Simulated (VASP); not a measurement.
# NbPd2 (Immm) in VASP: single point with LDA

Aim: the single point of NbPd2 with LDA.

All numbers are computed with VASP 6.6.1; they aren't measurements. Logs are shortened: lines on timing, memory, paths and dates and some standing lists are left out, and cuts for length are marked.

### 1 The cell of the first run

Symmetry: Immm, No. 71, orthorhombic system. Conventional cell: a = 2.835 Å, b = 3.945 Å, c = 8.441 Å, α = 90.00°, β = 90.00°, γ = 90.00°. Within 3.7 Å of Nb (site symmetry mmm) lie 10 Pd at 2.81 Å and 2 Nb at 2.84 Å. Within 3.7 Å of Pd (site symmetry mm2) lie 5 Nb at 2.81 Å and 7 Pd at 2.81 to 2.84 Å.

### 2 Single point, LDA

INCAR

```
ALGO = Normal ; EDIFF = 1E-6
ENCUT = 500 ; GGA = CA
GGA_COMPAT = F ; ISIF = 2
ISMEAR = 0 ; LASPH = T
LCHARG = F ; LREAL = F
LWAVE = F ; NBANDS = 24
NELM = 120 ; PREC = Accurate
SIGMA = 0.1
```

KPOINTS

```
k-points
0
Gamma
  8 8 8
```

POSCAR

```
NbPd2
1.0
   -1.4176141950      1.9722901550      4.2204657500
    1.4176141950     -1.9722901550      4.2204657500
    1.4176141950      1.9722901550     -4.2204657500
Nb Pd
1 2
Direct
    0.0000000000      0.0000000000      0.0000000000
    0.6665762700      0.6665762700      0.0000000000
    0.3334237300      0.3334237300      0.0000000000
```

Potentials or basis: VASP PAW LDA potentials, release 64 (Nb_sv, Pd).

Run with:

```bash
> cat potpaw_LDA.64/Nb_sv/POTCAR potpaw_LDA.64/Pd/POTCAR > POTCAR
> mpirun -np 1 vasp_std > vasp.out
```

OUTCAR:

```text
EDIFF = 1E-6
   ENCUT = 500
   GGA = CA
   ISIF = 2
   ISMEAR = 0
   LASPH = T
   LREAL = F
   NELM = 120
   PREC = Accurate

 ion  position               nearest neighbor table
   1  0.000  0.000  0.000-   2 2.81   2 2.81   2 2.81   3 2.81   2 2.81   3 2.81   3 2.81   3 2.81
                             2 2.81   3 2.81
   2  0.667  0.667  0.000-   1 2.81   1 2.81   1 2.81   1 2.81   3 2.81   3 2.81   3 2.81   3 2.81
                             3 2.81   1 2.81
   3  0.333  0.333  0.000-   1 2.81   1 2.81   1 2.81   1 2.81   2 2.81   2 2.81   2 2.81   2 2.81
                             2 2.81   1 2.81

  LATTYP: Found a body centered orthorhombic cell.
 ALAT       =     2.8352283900
 B/A-ratio  =     1.3912742705
 C/A-ratio  =     2.9771610392

  Lattice vectors:

 A1 = (  -1.4176141950,   1.9722901550,   4.2204657500)
 A2 = (   1.4176141950,  -1.9722901550,   4.2204657500)
 A3 = (   1.4176141950,   1.9722901550,  -4.2204657500)

Analysis of symmetry for initial positions (statically):
=====================================================================
 Subroutine PRICEL returns:
 Original cell was already a primitive cell.

 Routine SETGRP: Setting up the symmetry group for a
 body centered orthorhombic supercell.

 Subroutine GETGRP returns: Found  8 space group operations
 (whereof  8 operations were pure point group operations)
 out of a pool of  8 trial point group operations.

The static configuration has the point symmetry D_2h.

Analysis of symmetry for dynamics (positions and initial velocities):
=====================================================================
 Subroutine PRICEL returns:
 Original cell was already a primitive cell.

 Routine SETGRP: Setting up the symmetry group for a
 body centered orthorhombic supercell.

 Subroutine GETGRP returns: Found  8 space group operations
 (whereof  8 operations were pure point group operations)
 out of a pool of  8 trial point group operations.

The dynamic configuration has the point symmetry D_2h.

 Subroutine INISYM returns: Found  8 space group operations
 (whereof  8 operations are pure point group operations),
 and found     1 'primitive' translations

----------------------------------------------------------------------------------------

                                     Primitive cell

  volume of cell :      47.2008

  direct lattice vectors                    reciprocal lattice vectors
    -1.417614195  1.972290155  4.220465750     0.000000000  0.253512395  0.118470337
     1.417614195 -1.972290155  4.220465750     0.352705272  0.000000000  0.118470337
     1.417614195  1.972290155 -4.220465750     0.352705272  0.253512395  0.000000000

  length of vectors
     4.869485559  4.869485559  4.869485559     0.279828081  0.372070194  0.434361074

  position of ions in fractional coordinates (direct lattice)
     0.000000000  0.000000000  0.000000000
     0.666576270  0.666576270  0.000000000
     0.333423730  0.333423730  0.000000000

  ion indices of the primitive-cell ions
   primitive index   ion index
                 1           1
                 2           2
                 3           3

----------------------------------------------------------------------------------------

 KPOINTS: k-points

Automatic generation of k-mesh.
 Grid dimensions read from file:
 generate k-points for:    8    8    8

 Generating k-lattice:

  Cartesian coordinates                     Fractional coordinates (reciprocal lattice)
     0.000000000  0.031689049  0.014808792     0.125000000  0.000000000  0.000000000
     0.044088159  0.000000000  0.014808792     0.000000000  0.125000000  0.000000000
     0.044088159  0.031689049  0.000000000     0.000000000  0.000000000  0.125000000

  Length of vectors
     0.034978510  0.046508774  0.054295134

  Shift w.r.t. Gamma in fractional coordinates (k-lattice)
     0.000000000  0.000000000  0.000000000

 Subroutine IBZKPT returns following result:
 ===========================================

 Found     95 irreducible k-points:

 Following reciprocal coordinates:
            Coordinates               Weight
  0.000000  0.000000  0.000000      1.000000
  0.125000 -0.000000  0.000000      4.000000
  0.250000 -0.000000  0.000000      4.000000
  0.375000 -0.000000  0.000000      4.000000
  0.500000 -0.000000  0.000000      2.000000
  0.000000  0.125000  0.000000      4.000000
[... 16 lines left out ...]
  0.125000  0.375000  0.000000      8.000000
  0.250000  0.375000  0.000000      8.000000
 [... further k-points ...]
   k-points           NKPTS =     95   k-points in BZ     NKDIM =     95   number of bands    NBANDS=     24
   number of dos      NEDOS =    301   number of ions     NIONS =      3
   total plane-waves  NPLWV =  46656
   dimension x,y,z NGX =    36 NGY =   36 NGZ =   36
   dimension x,y,z NGXF=    72 NGYF=   72 NGZF=   72
   ions per type =               1   2
   NGX,Y,Z   is equivalent  to a cutoff of  12.29, 12.29, 12.29 a.u.
   NGXF,Y,Z  is equivalent  to a cutoff of  24.58, 24.58, 24.58 a.u.
 SYSTEM =  unknown system
   PREC   = accura    normal or accurate (medium, high low for compatibility)
   ISTART =      0    job   : 0-new  1-cont  2-samecut
   ICHARG =      2    charge: 1-file 2-atom 10-const
   ISPIN  =      1    spin polarized calculation?
   LNONCOLLINEAR =      F non collinear calculations
   LSORBIT =      F    spin-orbit coupling
   LASPH  =      T    aspherical Exc in radial PAW
   ENCUT  =  500.0 eV  36.75 Ry    6.06 a.u.   8.88  8.88  8.88*2*pi/ulx,y,z
   NELM   =    120;   NELMIN=  2; NELMDL= -5     # of ELM steps
   EDIFF  = 0.1E-05   stopping-criterion for ELM
   LREAL  =      F    real-space projection
   EDIFFG = 0.1E-04   stopping-criterion for IOM
   NSW    =      0    number of steps for IOM
   IBRION =     -1    ionic relax: 0-MD 1-quasi-New 2-CG
   NFREE  =      0    steps in history (QN), initial steepest desc. (CG)
   ISIF   =      2    stress and relaxation
   ISYM   =      2    0-nonsym 1-usesym 2-fastsym
   POTIM  = 0.5000    time-step for ionic-motion
   TEBEG  =    0.0;   TEEND  =   0.0 temperature during run
   PSTRESS=    0.0 pullay stress
   NELECT =      33.0000    total number of electrons
   NUPDOWN=      -1.0000    fix difference up-down
   EMIN   =  10.00;   EMAX   =-10.00  energy-range for DOS
   EFERMI =   0.00;   METHOD = LEGACY
   ISMEAR =     0;   SIGMA  =   0.10  broadening in eV -4-tet -1-fermi 0-gaus
   EFERMI_NEDOS =   21; number of points for ismear=-14 and -15
   IALGO  =     38    algorithm
   IMIX   =      4    mixing-type and parameters
     AMIX     =   0.40;   BMIX     =  1.00
     AMIX_MAG =   1.60;   BMIX_MAG =  1.00
  volume/ion in A,a.u.               =      15.73       106.18
  Fermi-wavevector in a.u.,A,eV,Ry     =   1.452991  2.745756 28.724405  2.111184
  Thomas-Fermi vector in A             =   2.570310
   LORBIT       =      0    0 simple, 1 ext, 2 COOP (PROOUT), +10 PAW based schemes
   GGA     = CA    functional components
   LHFCALC =     F    Hartree Fock is set to
   AEXX    =    0.0000 exact exchange contribution
   IVDW    =     0    specifies the selected vdW correction
   LEPSILON=     F    determine dielectric tensor
   LRPA    =     F    only Hartree local field effects (RPA)
 non-spin polarized calculation
 Gauss-broadening in eV      SIGMA  =   0.10
  energy-cutoff  :      500.00
  volume of cell :       47.20
 maximum number of plane-waves:      1217
   NGX = 17   NGY = 17   NGZ = 17

 number of electron      33.0000002 magnetization

 Free energy of the ion-electron system (eV)
  ---------------------------------------------------
  ext. energy  EPLUGINS =         0.00000000
  ---------------------------------------------------
  free energy    TOTEN  =       -25.60226221 eV

  energy without entropy =      -25.59303171  energy(sigma->0) =      -25.59764696

 E-fermi :  10.8234     XC(G=0): -13.2588

 val. band max:       10.8208881668   @ k =  -0.1250  -0.2500   0.1250
 cond. band min:      10.8340852173   @ k =  -0.1250   0.1250  -0.0000
 fundamental gap:      0.0131970505
 Fermi energy:        10.8234010188

 k-point     1 :       0.0000    0.0000    0.0000
  band No.  band energies     occupation
      1     -44.1524      2.00000
      2     -20.4185      2.00000
      3     -20.3396      2.00000
      4     -19.7897      2.00000
      5       3.4311      2.00000
      6       6.0017      2.00000
[... 16 lines left out ...]
     23      19.7997      0.00000
     24      20.5528      0.00000

 k-point     2 :       0.1250   -0.0000    0.0000
  band No.  band energies     occupation
      1     -44.1520      2.00000
      2     -20.4180      2.00000
      3     -20.3455      2.00000
      4     -19.7896      2.00000
      5       3.6728      2.00000
      6       5.9595      2.00000
[... 16 lines left out ...]
     23      18.7523      0.00000
     24      19.7838      0.00000

 k-point     3 :       0.2500   -0.0000    0.0000
  band No.  band energies     occupation
      1     -44.1511      2.00000
      2     -20.4169      2.00000
      3     -20.3594      2.00000
      4     -19.7894      2.00000
      5       4.3416      2.00000
      6       5.8290      2.00000
[... 16 lines left out ...]
     23      19.0339      0.00000
     24      20.3020      0.00000

 k-point     4 :       0.3750   -0.0000    0.0000
  band No.  band energies     occupation
      1     -44.1502      2.00000
      2     -20.4159      2.00000
      3     -20.3730      2.00000
      4     -19.7892      2.00000
      5       5.2033      2.00000
      6       5.4666      2.00000
[... 16 lines left out ...]
     23      19.2566      0.00000
     24      22.0488      0.00000

 k-point     5 :       0.5000   -0.0000    0.0000
  band No.  band energies     occupation
      1     -44.1499      2.00000
      2     -20.4156      2.00000
      3     -20.3784      2.00000
      4     -19.7892      2.00000
      5       5.2503      2.00000
      6       5.7291      2.00000
[... 451 lines left out ...]
 k-point    22 :      -0.0000    0.3750    0.0000
  band No.  band energies     occupation
      1     -44.0536      2.00000
      2     -20.6318      2.00000
      3     -20.3199      2.00000
      4     -20.2434      2.00000
      5       5.3889      2.00000
      6       5.7082      2.00000
[... 16 lines left out ...]
     23      20.9852      0.00000
     24      21.2019      0.00000

 k-point    23 :       0.1250    0.3750    0.0000
  band No.  band energies     occupation
      1     -44.0534      2.00000
      2     -20.6309      2.00000
      3     -20.3207      2.00000
      4     -20.2478      2.00000
      5       5.4406      2.00000
      6       5.7916      2.00000
[... 16 lines left out ...]
     23      19.4576      0.00000
     24      21.6872      0.00000

 k-point    24 :       0.2500    0.3750    0.0000
  band No.  band energies     occupation
      1     -44.0530      2.00000
      2     -20.6290      2.00000
      3     -20.3216      2.00000
      4     -20.2587      2.00000
      5       5.7742      2.00000
      6       5.9947      2.00000
[... 16 lines left out ...]
     23      18.7333      0.00000
     24      21.1852      0.00000

 [... further k-points ...]
[... 5 lines left out ...]
  --------------------------------------------------------------------------------------
  -------------------------------------------------------------------------------------
  Total       -3.3535287     -3.2224363     -3.3337824     -0.0000000      0.0000000      0.0000000
  in kB     -113.8317408   -109.3819587   -113.1614757     -0.0000000      0.0000000      0.0000000
  external PRESSURE =    -112.1250584 kB  Pullay stress =       0.0000000 kB

 VOLUME and BASIS-vectors are now :
 -----------------------------------------------------------------------------
  energy-cutoff  :      500.00
  volume of cell :       47.20
      direct lattice vectors                 reciprocal lattice vectors
    -1.417614195  1.972290155  4.220465750     0.000000000  0.253512395  0.118470337
     1.417614195 -1.972290155  4.220465750     0.352705272  0.000000000  0.118470337
     1.417614195  1.972290155 -4.220465750     0.352705272  0.253512395  0.000000000

 POSITION                                       TOTAL-FORCE (eV/Angst)
 -----------------------------------------------------------------------------------
      0.00000      0.00000      0.00000         0.000000      0.000000      0.000000
      0.00000      0.00000      5.62652         0.000000     -0.000000     -0.046474
      0.00000      0.00000      2.81441        -0.000000      0.000000      0.046474
 -----------------------------------------------------------------------------------
    total drift:                               -0.000000     -0.000000      0.000000

  FREE ENERGIE OF THE ION-ELECTRON SYSTEM (eV)
  ---------------------------------------------------
  free  energy   TOTEN  =       -25.6022622074 eV

  energy  without entropy=      -25.5930317130  energy(sigma->0) =      -25.59764696
```

It took 2 min on 1 thread of Intel Xeon (Emerald Rapids), shared host; peak memory 0.24 GiB.

What came out:

```
Free energy            : -25.6023 eV
Pressure               : -11.2 GPa
Largest force          : 0.046 eV/Å
Band gap on the k mesh : zero (an odd number of electrons rules out a gap without spin polarisation)
```

Forces on the atoms (eV/Å):
```
Nb   0.000  0.000  0.000
Pd   0.000  0.000 -0.046
Pd   0.000  0.000  0.046
```

Stress tensor (GPa, compression positive):
```
-11.38   0.00   0.00
  0.00 -10.94   0.00
  0.00   0.00 -11.32
```

Caveat: the cell stands under tension.
